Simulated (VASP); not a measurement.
# SnO (P4/nmm) in VASP: a series of runs

The runs below take SnO through single point, relaxation of cell and atoms, with PBEsol, r2SCAN.

Everything below comes from runs of VASP 6.6.1. Logs are shortened: lines on timing, memory, paths and dates and some standing lists are left out, and cuts for length are marked.

## (1) The cell of the first run

The structure is tetragonal, space group P4/nmm (No. 129). The conventional cell has a = 3.805 Å, b = 3.805 Å, c = 4.751 Å, α = 90.00°, β = 90.00°, γ = 90.00°. Within 2.9 Å of Sn (site symmetry 4mm) lie 4 O at 2.22 Å. O (site symmetry -4m2) has 4 Sn at 2.22 Å and 4 O at 2.69 Å within 2.9 Å.

## (2) Single point, PBEsol

Contents of INCAR:

```
PREC = Accurate ; ENCUT = 520
EDIFF = 1E-6 ; ISMEAR = -1
SIGMA = 0.05 ; LREAL = F
LASPH = T ; NELM = 60
ALGO = Normal ; ISIF = 2
LWAVE = F ; LCHARG = T
GGA = PS ; LELF = T
LVHAR = T ; NBANDS = 28
```

Contents of KPOINTS:

```
Automatic mesh
0
Gamma
  7 7 6
```

Contents of POSCAR:

```
SnO
1.0
    3.8049112974      0.0000000000      0.0000000000
    0.0000000000      3.8049112974      0.0000000000
    0.0000000000      0.0000000000      4.7510034290
Sn O
2 2
Direct
    0.5000000000      0.0000000000      0.7574999738
    0.0000000000      0.5000000000      0.2425000262
    0.0000000000      0.0000000000      0.0000000000
    0.5000000000      0.5000000000      0.0000000000
```

Potentials or basis: VASP PAW PBE potentials, release 64 (Sn_d, O).

Started as:

```console
$ cat potpaw_PBE.64/Sn_d/POTCAR potpaw_PBE.64/O/POTCAR > POTCAR
$ mpirun -np 1 vasp_std > vasp.out
```

OUTCAR:

```text
PREC = Accurate
   ENCUT = 520
   EDIFF = 1E-6
   ISMEAR = -1
   LREAL = F
   LASPH = T
   NELM = 60
   ISIF = 2
   GGA = PS

 ion  position               nearest neighbor table
   1  0.500  0.000  0.757-   3 2.22   4 2.22   4 2.22   3 2.22   2 3.54   2 3.54   2 3.54   2 3.54
                             2 3.64   2 3.64   2 3.64   2 3.64
   2  0.000  0.500  0.243-   3 2.22   4 2.22   3 2.22   4 2.22   1 3.54   1 3.54   1 3.54   1 3.54
                             1 3.64   1 3.64   1 3.64   1 3.64
   3  0.000  0.000  0.000-   1 2.22   2 2.22   2 2.22   1 2.22
   4  0.500  0.500  0.000-   1 2.22   2 2.22   1 2.22   2 2.22

  LATTYP: Found a simple tetragonal cell.
 ALAT       =     3.8049112974
 C/A-ratio  =     1.2486502464

  Lattice vectors:

 A1 = (   3.8049112974,   0.0000000000,   0.0000000000)
 A2 = (   0.0000000000,   3.8049112974,   0.0000000000)
 A3 = (   0.0000000000,   0.0000000000,   4.7510034290)

Analysis of symmetry for initial positions (statically):
=====================================================================
 Subroutine PRICEL returns:
 Original cell was already a primitive cell.

 Routine SETGRP: Setting up the symmetry group for a
 simple tetragonal supercell.

 Subroutine GETGRP returns: Found 16 space group operations
 (whereof  8 operations were pure point group operations)
 out of a pool of 16 trial point group operations.

The static configuration has the point symmetry D_2d.
 The point group associated with its full space group is D_4h.

Analysis of symmetry for dynamics (positions and initial velocities):
=====================================================================
 Subroutine PRICEL returns:
 Original cell was already a primitive cell.

 Routine SETGRP: Setting up the symmetry group for a
 simple tetragonal supercell.

 Subroutine GETGRP returns: Found 16 space group operations
 (whereof  8 operations were pure point group operations)
 out of a pool of 16 trial point group operations.

The dynamic configuration has the point symmetry D_2d.
 The point group associated with its full space group is D_4h.

 Subroutine INISYM returns: Found 16 space group operations
 (whereof  8 operations are pure point group operations),
 and found     1 'primitive' translations

----------------------------------------------------------------------------------------

                                     Primitive cell

  volume of cell :      68.7819

  direct lattice vectors                    reciprocal lattice vectors
     3.804911297  0.000000000  0.000000000     0.262818216  0.000000000  0.000000000
     0.000000000  3.804911297  0.000000000     0.000000000  0.262818216  0.000000000
     0.000000000  0.000000000  4.751003429     0.000000000  0.000000000  0.210481852

  length of vectors
     3.804911297  3.804911297  4.751003429     0.262818216  0.262818216  0.210481852

  position of ions in fractional coordinates (direct lattice)
     0.500000000  0.000000000  0.757499974
     0.000000000  0.500000000  0.242500026
     0.000000000  0.000000000  0.000000000
     0.500000000  0.500000000  0.000000000

  ion indices of the primitive-cell ions
   primitive index   ion index
                 1           1
                 2           2
                 3           3
                 4           4

----------------------------------------------------------------------------------------

 KPOINTS: Automatic mesh

Automatic generation of k-mesh.
 Grid dimensions read from file:
 generate k-points for:    7    7    6

 Generating k-lattice:

  Cartesian coordinates                     Fractional coordinates (reciprocal lattice)
     0.037545459  0.000000000  0.000000000     0.142857143  0.000000000  0.000000000
     0.000000000  0.037545459  0.000000000     0.000000000  0.142857143  0.000000000
     0.000000000  0.000000000  0.035080309     0.000000000  0.000000000  0.166666667

  Length of vectors
     0.037545459  0.037545459  0.035080309

  Shift w.r.t. Gamma in fractional coordinates (k-lattice)
     0.000000000  0.000000000  0.000000000

 Subroutine IBZKPT returns following result:
 ===========================================

 Found     40 irreducible k-points:

 Following reciprocal coordinates:
            Coordinates               Weight
  0.000000  0.000000  0.000000      1.000000
  0.142857  0.000000  0.000000      4.000000
  0.285714  0.000000  0.000000      4.000000
  0.428571  0.000000  0.000000      4.000000
  0.142857  0.142857  0.000000      4.000000
  0.285714  0.142857  0.000000      8.000000
[... 16 lines left out ...]
  0.285714  0.000000  0.333333      8.000000
  0.428571  0.000000  0.333333      8.000000
 [... further k-points ...]
   k-points           NKPTS =     40   k-points in BZ     NKDIM =     40   number of bands    NBANDS=     28
   number of dos      NEDOS =    301   number of ions     NIONS =      4
   total plane-waves  NPLWV =  28224
   dimension x,y,z NGX =    28 NGY =   28 NGZ =   36
   dimension x,y,z NGXF=    56 NGYF=   56 NGZF=   72
   ions per type =               2   2
   NGX,Y,Z   is equivalent  to a cutoff of  12.23, 12.23, 12.60 a.u.
   NGXF,Y,Z  is equivalent  to a cutoff of  24.47, 24.47, 25.19 a.u.
 SYSTEM =  unknown system
   PREC   = accura    normal or accurate (medium, high low for compatibility)
   ISTART =      0    job   : 0-new  1-cont  2-samecut
   ICHARG =      2    charge: 1-file 2-atom 10-const
   ISPIN  =      1    spin polarized calculation?
   LNONCOLLINEAR =      F non collinear calculations
   LSORBIT =      F    spin-orbit coupling
   LASPH  =      T    aspherical Exc in radial PAW
   ENCUT  =  520.0 eV  38.22 Ry    6.18 a.u.   7.07  7.07  8.83*2*pi/ulx,y,z
   NELM   =     60;   NELMIN=  2; NELMDL= -5     # of ELM steps
   EDIFF  = 0.1E-05   stopping-criterion for ELM
   LREAL  =      F    real-space projection
   EDIFFG = 0.1E-04   stopping-criterion for IOM
   NSW    =      0    number of steps for IOM
   IBRION =     -1    ionic relax: 0-MD 1-quasi-New 2-CG
   NFREE  =      0    steps in history (QN), initial steepest desc. (CG)
   ISIF   =      2    stress and relaxation
   ISYM   =      2    0-nonsym 1-usesym 2-fastsym
   POTIM  = 0.5000    time-step for ionic-motion
   TEBEG  =    0.0;   TEEND  =   0.0 temperature during run
   PSTRESS=    0.0 pullay stress
   NELECT =      40.0000    total number of electrons
   NUPDOWN=      -1.0000    fix difference up-down
   EMIN   =  10.00;   EMAX   =-10.00  energy-range for DOS
   EFERMI =   0.00;   METHOD = LEGACY
   ISMEAR =    -1;   SIGMA  =   0.05  broadening in eV -4-tet -1-fermi 0-gaus
   EFERMI_NEDOS =   21; number of points for ismear=-14 and -15
   IALGO  =     38    algorithm
   IMIX   =      4    mixing-type and parameters
     AMIX     =   0.40;   BMIX     =  1.00
     AMIX_MAG =   1.60;   BMIX_MAG =  1.00
  volume/ion in A,a.u.               =      17.20       116.04
  Fermi-wavevector in a.u.,A,eV,Ry     =   1.366480  2.582273 25.405727  1.867268
  Thomas-Fermi vector in A             =   2.492617
   LORBIT       =      0    0 simple, 1 ext, 2 COOP (PROOUT), +10 PAW based schemes
   GGA     = PS    functional components
   LHFCALC =     F    Hartree Fock is set to
   AEXX    =    0.0000 exact exchange contribution
   IVDW    =     0    specifies the selected vdW correction
   LEPSILON=     F    determine dielectric tensor
   LRPA    =     F    only Hartree local field effects (RPA)
 non-spin polarized calculation
  energy-cutoff  :      520.00
  volume of cell :       68.78
 maximum number of plane-waves:      1868
   NGX = 15   NGY = 15   NGZ = 17

 number of electron      39.9999992 magnetization

 Free energy of the ion-electron system (eV)
  ---------------------------------------------------
  ext. energy  EPLUGINS =         0.00000000
  ---------------------------------------------------
  free energy    TOTEN  =       -24.21458064 eV

  energy without entropy =      -24.21298704  energy(sigma->0) =      -24.21378384

 E-fermi :   7.2974     XC(G=0): -10.5962

 val. band max:        7.2129079090   @ k =   0.0000   0.0000   0.0000
 cond. band min:       7.3684673426   @ k =   0.4286   0.4286   0.0000
 fundamental gap:      0.1555594335
 Fermi energy:         7.2973902331

 k-point     1 :       0.0000    0.0000    0.0000
  band No.  band energies     occupation
      1     -14.7091      2.00000
      2     -14.2652      2.00000
      3     -14.2652      2.00000
      4     -14.2545      2.00000
      5     -14.2130      2.00000
      6     -14.2103      2.00000
[... 20 lines left out ...]
     27      13.8570      0.00000
     28      14.2056      0.00000

 k-point     2 :       0.1429    0.0000    0.0000
  band No.  band energies     occupation
      1     -14.6978      2.00000
      2     -14.2614      2.00000
      3     -14.2609      2.00000
      4     -14.2592      2.00000
      5     -14.2180      2.00000
      6     -14.2142      2.00000
[... 20 lines left out ...]
     27      14.0680      0.00000
     28      15.7079      0.00000

 k-point     3 :       0.2857    0.0000    0.0000
  band No.  band energies     occupation
      1     -14.6664      2.00000
      2     -14.3951      2.00000
      3     -14.2481      2.00000
      4     -14.2437      2.00000
      5     -14.2201      2.00000
      6     -14.2165      2.00000
[... 20 lines left out ...]
     27      14.4289      0.00000
     28      17.8633      0.00000

 k-point     4 :       0.4286    0.0000    0.0000
  band No.  band energies     occupation
      1     -14.6129      2.00000
      2     -14.5251      2.00000
      3     -14.2308      2.00000
      4     -14.2263      2.00000
      5     -14.2185      2.00000
      6     -14.2184      2.00000
[... 578 lines left out ...]
     27      15.0509      0.00000
     28      15.9466      0.00000

 k-point    23 :       0.2857    0.0000    0.3333
  band No.  band energies     occupation
      1     -14.6634      2.00000
      2     -14.4240      2.00000
      3     -14.2556      2.00000
      4     -14.2261      2.00000
      5     -14.2255      2.00000
      6     -14.2254      2.00000
[... 20 lines left out ...]
     27      15.4562      0.00000
     28      17.4837      0.00000

 k-point    24 :       0.4286    0.0000    0.3333
  band No.  band energies     occupation
      1     -14.6224      2.00000
      2     -14.5459      2.00000
      3     -14.2570      2.00000
      4     -14.2464      2.00000
      5     -14.2185      2.00000
      6     -14.2152      2.00000
[... 20 lines left out ...]
     27      15.9484      0.00000
     28      16.7461      0.00000

 [... further k-points ...]

------------------------ aborting loop because EDIFF is reached ----------------------------------------

  FORCE on cell =-STRESS in cart. coord.  units (eV):
  Direction    XX          YY          ZZ          XY          YZ          ZX
  --------------------------------------------------------------------------------------
  -------------------------------------------------------------------------------------
  Total        0.1148737      0.1148737      0.1078112      0.0000000      0.0000000      0.0000000
  in kB        2.6758200      2.6758200      2.5113078      0.0000000      0.0000000      0.0000000
  external PRESSURE =       2.6209826 kB  Pullay stress =       0.0000000 kB

 VOLUME and BASIS-vectors are now :
 -----------------------------------------------------------------------------
  energy-cutoff  :      520.00
  volume of cell :       68.78
      direct lattice vectors                 reciprocal lattice vectors
     3.804911297  0.000000000  0.000000000     0.262818216  0.000000000  0.000000000
     0.000000000  3.804911297  0.000000000     0.000000000  0.262818216  0.000000000
     0.000000000  0.000000000  4.751003429     0.000000000  0.000000000  0.210481852

 POSITION                                       TOTAL-FORCE (eV/Angst)
 -----------------------------------------------------------------------------------
      1.90246      0.00000      3.59888        -0.000000      0.000000     -0.088210
      0.00000      1.90246      1.15212         0.000000      0.000000      0.088210
      0.00000      0.00000      0.00000         0.000000      0.000000      0.000000
      1.90246      1.90246      0.00000         0.000000      0.000000      0.000000
 -----------------------------------------------------------------------------------
    total drift:                                0.000000      0.000000     -0.000000

  FREE ENERGIE OF THE ION-ELECTRON SYSTEM (eV)
  ---------------------------------------------------
  free  energy   TOTEN  =       -24.2145806421 eV

  energy  without entropy=      -24.2129870448  energy(sigma->0) =      -24.21378384
```

It took 32 s on 1 thread of Intel Xeon 6975P-C (Granite Rapids), shared host; peak memory 0.21 GiB.

What came out:

```
Free energy            : -24.2146 eV
Pressure               : 0.3 GPa
Largest force          : 0.088 eV/Å
Band gap on the k mesh : 0.16 eV (least direct gap 1.91 eV)
```

Forces on the atoms (eV/Å):
```
Sn   0.000  0.000 -0.088
Sn   0.000  0.000  0.088
O    0.000  0.000  0.000
O    0.000  0.000  0.000
```

Levels at points of the mesh, in eV from the valence-band top:
| k point | band 17 | band 18 | band 19 | band 20 | band 21 | band 22 | band 23 | band 24 |
| --- | --- | --- | --- | --- | --- | --- | --- | --- |
| (0.00, 0.00, 0.00) | -3.49 | -3.19 | -3.19 | 0.00 | 2.13 | 4.52 | 4.57 | 4.57 |
| (0.00, 0.00, 0.50) | -3.20 | -3.20 | -2.99 | -2.20 | 1.59 | 2.79 | 2.79 | 3.57 |

Caveat: semilocal functionals underestimate gaps, and a narrow one can read as zero; the PAW data sets were made with another functional, which shifts forces and pressure a little; spin-orbit coupling is left out, which moves the levels of the heavy elements. A k mesh can miss the band edges.

(Part 1 of 3 ends here.)
